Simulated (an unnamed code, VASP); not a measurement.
## ZnO: VASP beside the unnamed code

The input INCAR:

```
PREC = Accurate
ENCUT = 600
EDIFF = 1E-6
ISMEAR = 0
SIGMA = 0.02
LREAL = False
LASPH = True
NELM = 60
ALGO = Normal
ISIF = 3
LWAVE = False
LCHARG = False
GGA = PE
IBRION = 2
NSW = 100
EDIFFG = -0.01
```

The input KPOINTS:

```
regular mesh
0
Gamma
  12 12 4
```

POSCAR

```
ZnO
1.0
    3.2879672100      0.0000000000      0.0000000000
   -1.6439836000      2.8474631300      0.0000000000
    0.0000000000      0.0000000000      7.1304411900
Zn O
2 2
Direct
    0.0000000000      0.0000000000      0.7500000000
    0.0000000000      0.0000000000      0.2500000000
    0.3333333300      0.6666666700      0.2500000000
    0.6666666700      0.3333333300      0.7500000000
```

Input for the unnamed code:

```yaml
crystal:
  lattice:
    - [3.28796721, 0.0, 0.0]
    - [-1.6439836, 2.84746313, 0.0]
    - [0.0, 0.0, 7.13044119]
  atoms:
    - { symbol: Zn, position: [0.0, 0.0, 0.75] }
    - { symbol: Zn, position: [0.0, 0.0, 0.25] }
    - { symbol: O, position: [0.33333333, 0.66666667, 0.25] }
    - { symbol: O, position: [0.66666667, 0.33333333, 0.75] }
basis:
  ecutwfc: 420
kpoints:
  mp_grid: { grid: [12, 12, 4] }
hamiltonian:
  xc: pbe
scf:
  occupations: { method: gaussian, width: 0.02 }
output:
  forces: true
  stress: true
  eigenvalues: true
relax:
  adjacent_minimum: "off"
  f_tol: 0.01
  max_steps: 80
  cell: { stress_tol: 0.05 }
```

Alike in both runs: task relaxation of cell and atoms; functional PBE; k mesh 12 × 12 × 4; occupations gaussian, width 0.02 eV; no spin polarisation.

|  | VASP | unnamed code |
| --- | --- | --- |
| version | VASP 6.6.1 | unnamed code |
| potentials or method | VASP PAW PBE potentials, release 64 (Zn, O) | scalar-relativistic, plane waves, PAW |
| plane-wave cutoff (eV) | 600 | 420 |
| valence electrons in the cell | 36 | 36 |

VASP gave:

| Property | Result |
| --- | --- |
| gap on the k mesh at the Fermi level, each at its own relaxed structure (eV) | 0.83 |
| relaxed volume (Å³/atom) | 16.68 |
| relaxed length of the cell vector where the two differ most in proportion (Å) | 7.134 |

Question: Estimate the unnamed code's values.

Answer: gap on the k mesh at the Fermi level, each at its own relaxed structure (eV): 0.92; relaxed volume (Å³/atom): 17.80; relaxed length of the cell vector where the two differ most in proportion (Å): 7.653.

One of these differences is far larger than is usual between the two programs; its cause wasn't traced.

Run times:

- unnamed code: 86 s of wall time on 1 thread of an Arm Neoverse V1, started by `dft run input.yaml --threads 1 --pin off --max-ram 2560MiB --backend cpu --events-out ev --progress --plain --runs-dir out`.

Each run was timed once on a host shared with other jobs, which can slow it. The unnamed code's time covers its whole relaxation, of 17 steps. The unnamed code was a development build.
